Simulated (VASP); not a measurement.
# CrCuO2 (R-3m) in VASP: further runs

The runs below take CrCuO2 through relaxation of shape and atoms at fixed volume, with PBE.

All numbers are computed with VASP 6.6.1; they aren't measurements. Logs are shortened: lines on timing, memory, paths and dates and some standing lists are left out, and cuts for length are marked.

## Step 1: The cell of the first run

Symmetry: R-3m, No. 166, trigonal system. Conventional cell: a = 2.768 Å, b = 2.768 Å, c = 18.554 Å, α = 90.00°, β = 90.00°, γ = 120.00°. Cr (site symmetry -3m) has 6 O at 1.99 Å within 2.6 Å. Within 2.5 Å of Cu (site symmetry -3m) lie 2 O at 1.91 Å. O (site symmetry 3m) has 1 Cu at 1.91 Å and 3 Cr at 1.99 Å within 2.5 Å.

## Step 2: Relaxation of shape and atoms at fixed volume, PBE (10.26 Å³/atom)

File INCAR:

```
SYSTEM = CrCuO2
  ALGO = Normal
  EDIFF = 1E-7
  EDIFFG = -0.01
  ENCUT = 600
  GGA = PE
  GGA_COMPAT = .FALSE.
  IBRION = 2
  ISIF = 4
  ISMEAR = 0
  LASPH = .TRUE.
  LCHARG = .FALSE.
  LREAL = .FALSE.
  LWAVE = .FALSE.
  NELM = 120
  NELMIN = 4
  NSW = 60
  PREC = Accurate
  SIGMA = 0.05
```

File KPOINTS:

```
k-points
0
G
  14 14 14
  0 0 0
```

File POSCAR:

```
CrCuO2
1.0
    1.3842406816      0.7991917301      6.1846362638
   -1.3842406816      0.7991917301      6.1846362638
    0.0000000000     -1.5983834603      6.1846362638
Cr Cu O
1 1 2
Direct
    0.5000000000      0.5000000000      0.5000000000
    0.0000000000      0.0000000000      0.0000000000
    0.1031472821      0.1031472821      0.1031472821
    0.8968527179      0.8968527179      0.8968527179
```

Potentials or basis: VASP PAW PBE potentials, release 64 (Cr_pv, Cu, O).

Command:

```
$ cat potpaw_PBE.64/Cr_pv/POTCAR potpaw_PBE.64/Cu/POTCAR potpaw_PBE.64/O/POTCAR > POTCAR
$ mpirun -np 1 vasp_std > vasp.out
```

OUTCAR:

```text
SYSTEM = CrCuO2
   EDIFF = 1E-7
   EDIFFG = -0.01
   ENCUT = 600
   GGA = PE
   IBRION = 2
   ISIF = 4
   ISMEAR = 0
   LASPH = .TRUE.
   LREAL = .FALSE.
   NELM = 120
   NELMIN = 4
   NSW = 60
   PREC = Accurate

 ion  position               nearest neighbor table
   1  0.500  0.500  0.500-   3 1.99   4 1.99   3 1.99   3 1.99   4 1.99   4 1.99
   2  0.000  0.000  0.000-   3 1.91   4 1.91
   3  0.103  0.103  0.103-   2 1.91   1 1.99   1 1.99   1 1.99
   4  0.897  0.897  0.897-   2 1.91   1 1.99   1 1.99   1 1.99

  LATTYP: Found a trigonal (rhomboedric) cell.
 ALAT       =     6.3878443470
 COS(alpha) =     0.9060829240

  Lattice vectors:

 A1 = (   1.3842406816,   0.7991917301,   6.1846362638)
 A2 = (  -1.3842406816,   0.7991917301,   6.1846362638)
 A3 = (   0.0000000000,  -1.5983834603,   6.1846362638)

Analysis of symmetry for initial positions (statically):
=====================================================================
 Subroutine PRICEL returns:
 Original cell was already a primitive cell.

 Routine SETGRP: Setting up the symmetry group for a
 trigonal (rhombohedral) supercell.

 Subroutine GETGRP returns: Found 12 space group operations
 (whereof 12 operations were pure point group operations)
 out of a pool of 12 trial point group operations.

The static configuration has the point symmetry D_3d.

Analysis of symmetry for dynamics (positions and initial velocities):
=====================================================================
 Subroutine PRICEL returns:
 Original cell was already a primitive cell.

 Routine SETGRP: Setting up the symmetry group for a
 trigonal (rhombohedral) supercell.

 Subroutine GETGRP returns: Found 12 space group operations
 (whereof 12 operations were pure point group operations)
 out of a pool of 12 trial point group operations.

The dynamic configuration has the point symmetry D_3d.

 Subroutine INISYM returns: Found 12 space group operations
 (whereof 12 operations are pure point group operations),
 and found     1 'primitive' translations

----------------------------------------------------------------------------------------

                                     Primitive cell

  volume of cell :      41.0514

  direct lattice vectors                    reciprocal lattice vectors
     1.384240682  0.799191730  6.184636264     0.361208861  0.208544033  0.053896999
    -1.384240682  0.799191730  6.184636264    -0.361208861  0.208544033  0.053896999
     0.000000000 -1.598383460  6.184636264     0.000000000 -0.417088066  0.053896999

  length of vectors
     6.387844347  6.387844347  6.387844347     0.420555991  0.420555991  0.420555991

  position of ions in fractional coordinates (direct lattice)
     0.500000000  0.500000000  0.500000000
     0.000000000  0.000000000  0.000000000
     0.103147282  0.103147282  0.103147282
     0.896852718  0.896852718  0.896852718

  ion indices of the primitive-cell ions
   primitive index   ion index
                 1           1
                 2           2
                 3           3
                 4           4

----------------------------------------------------------------------------------------

 KPOINTS: k-points

Automatic generation of k-mesh.
 Grid dimensions read from file:
 generate k-points for:   14   14   14

 Generating k-lattice:

  Cartesian coordinates                     Fractional coordinates (reciprocal lattice)
     0.025800633  0.014896002  0.003849786     0.071428571  0.000000000  0.000000000
    -0.025800633  0.014896002  0.003849786     0.000000000  0.071428571  0.000000000
     0.000000000 -0.029792005  0.003849786     0.000000000  0.000000000  0.071428571

  Length of vectors
     0.030039714  0.030039714  0.030039714

  Shift w.r.t. Gamma in fractional coordinates (k-lattice)
     0.000000000  0.000000000  0.000000000

 Subroutine IBZKPT returns following result:
 ===========================================

 Found    288 irreducible k-points:

 Following reciprocal coordinates:
            Coordinates               Weight
  0.000000  0.000000  0.000000      1.000000
  0.071429 -0.000000  0.000000      6.000000
  0.142857 -0.000000  0.000000      6.000000
  0.214286 -0.000000  0.000000      6.000000
  0.285714 -0.000000  0.000000      6.000000
  0.357143  0.000000  0.000000      6.000000
[... 16 lines left out ...]
  0.214286  0.142857  0.000000     12.000000
  0.285714  0.142857  0.000000     12.000000
 [... further k-points ...]
   k-points           NKPTS =    288   k-points in BZ     NKDIM =    288   number of bands    NBANDS=     21
   number of dos      NEDOS =    301   number of ions     NIONS =      4
   total plane-waves  NPLWV = 157464
   dimension x,y,z NGX =    54 NGY =   54 NGZ =   54
   dimension x,y,z NGXF=   108 NGYF=  108 NGZF=  108
   ions per type =               1   1   2
   NGX,Y,Z   is equivalent  to a cutoff of  14.05, 14.05, 14.05 a.u.
   NGXF,Y,Z  is equivalent  to a cutoff of  28.11, 28.11, 28.11 a.u.
 SYSTEM =  CrCuO2
   PREC   = accura    normal or accurate (medium, high low for compatibility)
   ISTART =      0    job   : 0-new  1-cont  2-samecut
   ICHARG =      2    charge: 1-file 2-atom 10-const
   ISPIN  =      1    spin polarized calculation?
   LNONCOLLINEAR =      F non collinear calculations
   LSORBIT =      F    spin-orbit coupling
   LASPH  =      T    aspherical Exc in radial PAW
   ENCUT  =  600.0 eV  44.10 Ry    6.64 a.u.  12.76 12.76 12.76*2*pi/ulx,y,z
   NELM   =    120;   NELMIN=  4; NELMDL= -5     # of ELM steps
   EDIFF  = 0.1E-06   stopping-criterion for ELM
   LREAL  =      F    real-space projection
   EDIFFG = -.1E-01   stopping-criterion for IOM
   NSW    =     60    number of steps for IOM
   IBRION =      2    ionic relax: 0-MD 1-quasi-New 2-CG
   NFREE  =      1    steps in history (QN), initial steepest desc. (CG)
   ISIF   =      4    stress and relaxation
   ISYM   =      2    0-nonsym 1-usesym 2-fastsym
   POTIM  = 0.5000    time-step for ionic-motion
   TEBEG  =    0.0;   TEEND  =   0.0 temperature during run
   PSTRESS=    0.0 pullay stress
   NELECT =      35.0000    total number of electrons
   NUPDOWN=      -1.0000    fix difference up-down
   EMIN   =  10.00;   EMAX   =-10.00  energy-range for DOS
   EFERMI =   0.00;   METHOD = LEGACY
   ISMEAR =     0;   SIGMA  =   0.05  broadening in eV -4-tet -1-fermi 0-gaus
   EFERMI_NEDOS =   21; number of points for ismear=-14 and -15
   IALGO  =     38    algorithm
   IMIX   =      4    mixing-type and parameters
     AMIX     =   0.40;   BMIX     =  1.00
     AMIX_MAG =   1.60;   BMIX_MAG =  1.00
  volume/ion in A,a.u.               =      10.26        69.26
  Fermi-wavevector in a.u.,A,eV,Ry     =   1.552345  2.933506 32.786969  2.409774
  Thomas-Fermi vector in A             =   2.656733
   LORBIT       =      0    0 simple, 1 ext, 2 COOP (PROOUT), +10 PAW based schemes
   GGA     = PE    functional components
   LHFCALC =     F    Hartree Fock is set to
   AEXX    =    0.0000 exact exchange contribution
   IVDW    =     0    specifies the selected vdW correction
   LEPSILON=     F    determine dielectric tensor
   LRPA    =     F    only Hartree local field effects (RPA)
 conjugate gradient relaxation of ions
 non-spin polarized calculation
 Gauss-broadening in eV      SIGMA  =   0.05
  energy-cutoff  :      600.00
  volume of cell :       41.05
 maximum number of plane-waves:      1416
 NGX is ok and might be reduce to    54

--------------------------------------- Ionic step        1  -------------------------------------------

 number of electron      35.0000003 magnetization

 Free energy of the ion-electron system (eV)
  ---------------------------------------------------
  ext. energy  EPLUGINS =         0.00000000
  ---------------------------------------------------
  free energy    TOTEN  =       -27.95545576 eV

  energy without entropy =      -27.95118277  energy(sigma->0) =      -27.95331927

------------------------ aborting loop because EDIFF is reached ----------------------------------------

  FORCE on cell =-STRESS in cart. coord.  units (eV):
  Direction    XX          YY          ZZ          XY          YZ          ZX
  --------------------------------------------------------------------------------------
  -------------------------------------------------------------------------------------
  Total       -1.4967674     -1.4967674     -1.9017552     -0.0000000      0.0000000      0.0000000
  in kB      -58.4166819    -58.4166819    -74.2227764     -0.0000000      0.0000000      0.0000000
  external PRESSURE =     -63.6853801 kB  Pullay stress =       0.0000000 kB

 VOLUME and BASIS-vectors are now :
 -----------------------------------------------------------------------------
  energy-cutoff  :      600.00
  volume of cell :       41.05
      direct lattice vectors                 reciprocal lattice vectors
     1.384240682  0.799191730  6.184636264     0.361208861  0.208544033  0.053896999
    -1.384240682  0.799191730  6.184636264    -0.361208861  0.208544033  0.053896999
     0.000000000 -1.598383460  6.184636264     0.000000000 -0.417088066  0.053896999
[... 77 lines left out ...]
 POSITION                                       TOTAL-FORCE (eV/Angst)
 -----------------------------------------------------------------------------------
      0.00000     -0.00000      9.24339         0.000000     -0.000000      0.000000
      0.00000     -0.00000      0.00000        -0.000000      0.000000     -0.000000
      0.00000     -0.00000      1.91463        -0.000000      0.000000     -0.010234
      0.00000     -0.00000     16.57214         0.000000     -0.000000      0.010234
 -----------------------------------------------------------------------------------
    total drift:                                0.000000      0.000000      0.000000

  FREE ENERGIE OF THE ION-ELECTRON SYSTEM (eV)
  ---------------------------------------------------
  free  energy   TOTEN  =       -27.9573119930 eV

  energy  without entropy=      -27.9528739078  energy(sigma->0) =      -27.95509295

--------------------------------------- Ionic step        4  -------------------------------------------

 number of electron      35.0000000 magnetization

 Free energy of the ion-electron system (eV)
  ---------------------------------------------------
  ext. energy  EPLUGINS =         0.00000000
  ---------------------------------------------------
  free energy    TOTEN  =       -27.95732733 eV

  energy without entropy =      -27.95287801  energy(sigma->0) =      -27.95510267

 E-fermi :   6.8944     XC(G=0): -12.0664

 val. band max:        6.8940556125   @ k =   0.2857   0.2857   0.0714
 cond. band min:       6.8962433156   @ k =   0.2857   0.1429   0.0714
 fundamental gap:      0.0021877031
 Fermi energy:         6.8944021104

 k-point     1 :       0.0000    0.0000    0.0000
  band No.  band energies     occupation
      1     -36.9958      2.00000
      2     -36.9863      2.00000
      3     -36.9863      2.00000
      4     -13.7660      2.00000
      5     -12.6068      2.00000
      6      -1.8405      2.00000
[... 13 lines left out ...]
     20       8.7720      0.00000
     21       9.2867      0.00000
[... 529 lines left out ...]
 k-point    24 :       0.2857    0.1429    0.0000
  band No.  band energies     occupation
      1     -37.1513      2.00000
      2     -37.0349      2.00000
      3     -36.9601      2.00000
      4     -13.1088      2.00000
      5     -12.5068      2.00000
      6      -0.8311      2.00000
[... 13 lines left out ...]
     20       8.5034      0.00000
     21       9.1078      0.00000

 [... further k-points ...]

------------------------ aborting loop because EDIFF is reached ----------------------------------------

  FORCE on cell =-STRESS in cart. coord.  units (eV):
  Direction    XX          YY          ZZ          XY          YZ          ZX
  --------------------------------------------------------------------------------------
  -------------------------------------------------------------------------------------
  Total       -1.4182957     -1.4182957     -1.4250688      0.0000000      0.0000000      0.0000000
  in kB      -55.3540473    -55.3540473    -55.6183879      0.0000000      0.0000000      0.0000000
  external PRESSURE =     -55.4421608 kB  Pullay stress =       0.0000000 kB

 VOLUME and BASIS-vectors are now :
 -----------------------------------------------------------------------------
  energy-cutoff  :      600.00
  volume of cell :       41.05
      direct lattice vectors                 reciprocal lattice vectors
     1.387022698  0.800797928  6.159851512     0.360484367  0.208125747  0.054113859
    -1.387022698  0.800797928  6.159851512    -0.360484367  0.208125747  0.054113859
     0.000000000 -1.601595857  6.159851512     0.000000000 -0.416251493  0.054113859

 POSITION                                       TOTAL-FORCE (eV/Angst)
 -----------------------------------------------------------------------------------
      0.00000     -0.00000      9.23978         0.000000     -0.000000      0.000000
      0.00000      1.60160     12.31970        -0.000000     -0.000000      0.000000
      0.00000     -0.00000      1.91343        -0.000000      0.000000     -0.000674
      0.00000     -0.00000     16.56612         0.000000     -0.000000      0.000674
 -----------------------------------------------------------------------------------
    total drift:                                0.000000      0.000000     -0.000000

  FREE ENERGIE OF THE ION-ELECTRON SYSTEM (eV)
  ---------------------------------------------------
  free  energy   TOTEN  =       -27.9573273293 eV

  energy  without entropy=      -27.9528780142  energy(sigma->0) =      -27.95510267

 reached required accuracy - stopping structural energy minimisation
```

Wall time 42 min (1 thread of Intel Xeon 6975P-C (Granite Rapids), shared host); peak memory 0.69 GiB.

Results:

| Property | Result |
| --- | --- |
| Free energy | -27.9573 eV |
| Energy gained by relaxing | 0.5 meV/atom |
| Ionic steps | 4 |
| Pressure after relaxing | -5.5 GPa |
| Band gap on the k mesh | zero (an odd number of electrons rules out a gap without spin polarisation) |

The path:
```csv
step,energy change (eV),largest force (eV/Å),pressure (GPa),volume (Å³)
1,0.0000,0.1454,-6.37,41.05
2,-0.0018,0.0052,-5.63,41.05
3,-0.0019,0.0102,-5.52,41.05
4,-0.0019,0.0007,-5.54,41.05
```

Final structure:
```xyz
4
Lattice="1.3870 0.8008 6.1599 -1.3870 0.8008 6.1599 0.0000 -1.6016 6.1599" Properties=species:S:1:pos:R:3 pbc="T T T"
Cr    0.0000    0.0000    9.2398
Cu    0.0000    1.6016   12.3197
O     0.0000    0.0000    1.9134
O     0.0000    0.0000   16.5661
```

Caveat: an odd number of electrons without spin polarisation forces a metal; a magnetic or distorted state may lie lower; the run has no spin polarisation; semilocal functionals often make such compounds metallic where correlation or magnetic order opens a gap, which also shifts bond lengths. With open d or f shells a metallic result of PBE can be an artefact of self-interaction; +U or a hybrid may open a gap.

## Step 3: Relaxation of shape and atoms at fixed volume, PBE (9.67 Å³/atom)

This run uses another cell than the first one, of 9.67 Å³/atom.

File INCAR:

```
SYSTEM = CrCuO2
PREC     = Accurate       ! precision mode
ENCUT    = 600            ! plane-wave cutoff, eV
EDIFF    = 1E-7           ! SCF threshold, eV
ISMEAR   = 0              ! smearing method
SIGMA    = 0.05           ! smearing width, eV
LREAL    = .False.        ! projectors in reciprocal space
LASPH    = .True.         ! aspherical terms in the spheres
NELM     = 120            ! most SCF steps
ALGO     = Normal         ! electronic algorithm
ISIF     = 4              ! what is computed and relaxed
LWAVE    = .False.        ! write WAVECAR
LCHARG   = .False.        ! write CHGCAR
GGA      = PE             ! functional
IBRION   = 2              ! ionic algorithm
NSW      = 60             ! ionic steps
EDIFFG   = -0.01          ! ionic threshold
GGA_COMPAT= .False.      
NELMIN   = 4
```

File KPOINTS:

```
Automatic mesh
0
Gamma
  14 14 14
  0 0 0
```

File POSCAR:

```
CrCuO2
1.0
    1.3540703156      0.7817728612      6.0904261481
   -1.3540703156      0.7817728612      6.0904261481
    0.0000000000     -1.5635457225      6.0904261481
Cr Cu O
1 1 2
Direct
    0.5000000000      0.5000000000      0.5000000000
    0.0000000000      0.0000000000      0.0000000000
    0.1027670413      0.1027670413      0.1027670413
    0.8972329587      0.8972329587      0.8972329587
```

Potentials or basis: VASP PAW PBE potentials, release 64 (Cr_pv, Cu, O).

Command:

```
$ cat potpaw_PBE.64/Cr_pv/POTCAR potpaw_PBE.64/Cu/POTCAR potpaw_PBE.64/O/POTCAR > POTCAR
$ mpirun -np 1 vasp_std > vasp.out
```

Wall time 58 min (1 thread of Oxide Virtual Turin-like, shared host); peak memory 0.57 GiB.

Results (log left out):

```yaml
Free_energy: -27.9670 eV
Energy_gained_by_relaxing: 0.8 meV/atom
Ionic_steps: 4
Pressure_after_relaxing: 4.0 GPa
Band_gap_on_the_k_mesh: zero (an odd number of electrons rules out a gap without spin polarisation)
```

Forces in eV/Å, atoms in the order of the input:
```
Cr   0.000  0.000  0.000
Cu   0.000  0.000  0.000
O    0.000  0.000 -0.002
O    0.000  0.000  0.002
```

Step by step:
```
step  energy change (eV)  largest force (eV/Å)  pressure (GPa)  volume (Å³)
   1              0.0000                0.1692            5.18        38.68
   2             -0.0032                0.0211            3.99        38.68
   3             -0.0032                0.0189            4.02        38.68
   4             -0.0032                0.0023            4.03        38.68
```

Final structure:
```
Cr Cu O
1.0
     1.35009    0.77948    6.12638
    -1.35009    0.77948    6.12638
     0.00000   -1.55895    6.12638
Cr Cu O
1 1 2
Cartesian
  0.0000 0.0000 9.1896
  0.0000 0.0000 0.0000
  0.0000 0.0000 1.8815
  0.0000 0.0000 16.4977
```

Levels at points of the mesh, in eV from the Fermi level:
```csv
k point,band 15,band 16,band 17,band 18,band 19,band 20
"(0.00, 0.00, 0.00)",-2.23,-2.23,-1.54,-0.59,-0.59,2.11
"(0.50, 0.00, 0.00)",-1.80,-1.78,-0.91,0.70,0.98,2.16
"(0.50, 0.50, 0.00)",-1.98,-1.80,-0.71,0.70,1.18,2.19
"(0.50, 0.50, 0.50)",-1.54,-1.54,-0.62,-0.62,-0.45,2.32
```

Caveat: an odd number of electrons without spin polarisation forces a metal; a magnetic or distorted state may lie lower; the run has no spin polarisation; semilocal functionals often make such compounds metallic where correlation or magnetic order opens a gap, which also shifts bond lengths.
